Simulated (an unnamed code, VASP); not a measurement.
**WSe2 in VASP and in the unnamed code**

Contents of POSCAR:

```
WSe2
1.0
    3.3656607951      0.0000000000      0.0000000000
   -1.6828303975      2.9147477491      0.0000000000
    0.0000000000      0.0000000000     13.4116749259
W Se
2 4
Direct
    0.3333333333      0.6666666667      0.2500000000
    0.6666666667      0.3333333333      0.7500000000
    0.6666666667      0.3333333333      0.3726634807
    0.6666666667      0.3333333333      0.1273365193
    0.3333333333      0.6666666667      0.8726634807
    0.3333333333      0.6666666667      0.6273365193
```

Contents of INCAR.step1:

```
SYSTEM = WSe2
  PREC = Accurate
  ENCUT = 520
  ISMEAR = 0
  SIGMA = 0.01
  LREAL = .FALSE.
  LASPH = .TRUE.
  NELM = 100
  NBANDS = 35
  GGA = PE
  ALGO = Normal
  EDIFF = 1E-4
  LWAVE = .TRUE.
  LCHARG = .FALSE.
```

Contents of INCAR.step2:

```
SYSTEM = WSe2
  PREC = Accurate
  ENCUT = 520
  EDIFF = 1E-6
  ISMEAR = 0
  SIGMA = 0.01
  LREAL = .FALSE.
  LASPH = .TRUE.
  NELM = 100
  ALGO = Normal
  ISIF = 2
  LWAVE = .FALSE.
  LCHARG = .FALSE.
  METAGGA = R2SCAN
  LMIXTAU = .TRUE.
  NBANDS = 35
  ISTART = 1
```

File KPOINTS:

```
regular mesh
0
G
  12 12 2
  0 0 0
```

Input for the unnamed code:

```yaml
crystal:
  lattice:
    - [3.3656607951, 0.0, 0.0]
    - [-1.6828303975, 2.9147477491, 0.0]
    - [0.0, 0.0, 13.4116749259]
  atoms:
    - { symbol: W, position: [0.3333333333, 0.6666666667, 0.25] }
    - { symbol: W, position: [0.6666666667, 0.3333333333, 0.75] }
    - { symbol: Se, position: [0.6666666667, 0.3333333333, 0.3726634807] }
    - { symbol: Se, position: [0.6666666667, 0.3333333333, 0.1273365193] }
    - { symbol: Se, position: [0.3333333333, 0.6666666667, 0.8726634807] }
    - { symbol: Se, position: [0.3333333333, 0.6666666667, 0.6273365193] }
kpoints:
  mp_grid: { grid: [12, 12, 2] }
  band_path:
    path:
      - [0.0, 0.0, 0.0]
      - [0.5, 0.0, 0.0]
      - [0.3333333333, 0.3333333333, 0.0]
      - [0.0, 0.0, 0.5]
      - [0.5, 0.0, 0.5]
      - [0.3333333333, 0.3333333333, 0.5]
    npoints: 1
hamiltonian:
  xc: r2scan
scf:
  occupations: { method: fixed }
  n_extra_bands: 5
output:
  forces: true
  stress: true
  eigenvalues: true
```

Change from the starting cell: hydrostatic strain +2.0%.

Alike in both runs: task single point; functional r2SCAN; k mesh 12 × 12 × 2; no spin polarisation.

|  | VASP | unnamed code |
| --- | --- | --- |
| version | VASP 6.6.1 | unnamed code |
| potentials or method | VASP PAW PBE potentials, release 64 (W_sv, Se) | plane waves, PAW |
| plane-wave cutoff (eV) | 520 | 500 |
| occupations | gaussian, width 0.01 eV | fixed |
| valence electrons in the cell | 52 | 92 |

```csv
,VASP,unnamed code,unnamed code less VASP
gap on the k mesh at the Fermi level (eV),1.06,1.06,+0.006
pressure (GPa),-1.9,-2.2,-0.28
"traceless stress, the component that is largest in VASP (GPa)",2.31,2.28,-0.029
rms of the force components (eV/Å),0.003,0.017,+0.0139
```

VASP's potentials were made for PBE, not for r2SCAN. Atom by atom the forces differ by 0.019 eV/Å (rms over components). VASP's potentials hold 52 valence electrons a cell and the unnamed code's 92, so a difference there can come from the potentials and not from the codes.

Neither program's run includes spin-orbit coupling.

Cost of the runs:

|  | VASP | unnamed code |
| --- | --- | --- |
| wall time | not given | 14 s |
| run on | 1 core | 2 threads |
| processor | Intel Xeon 8259CL | AMD EPYC 7R13 (Zen 3) |
| launch command | `mpirun -np 1 vasp_std > vasp.out` | `dft run input.yaml --threads 2 --pin off --max-ram 29491MiB --backend cpu --events-out ev --progress --plain --runs-dir out` |

Each time is that of a single run on a host shared with other jobs, which can slow it. A time includes anything else that the run computed. The unnamed code was a development build.
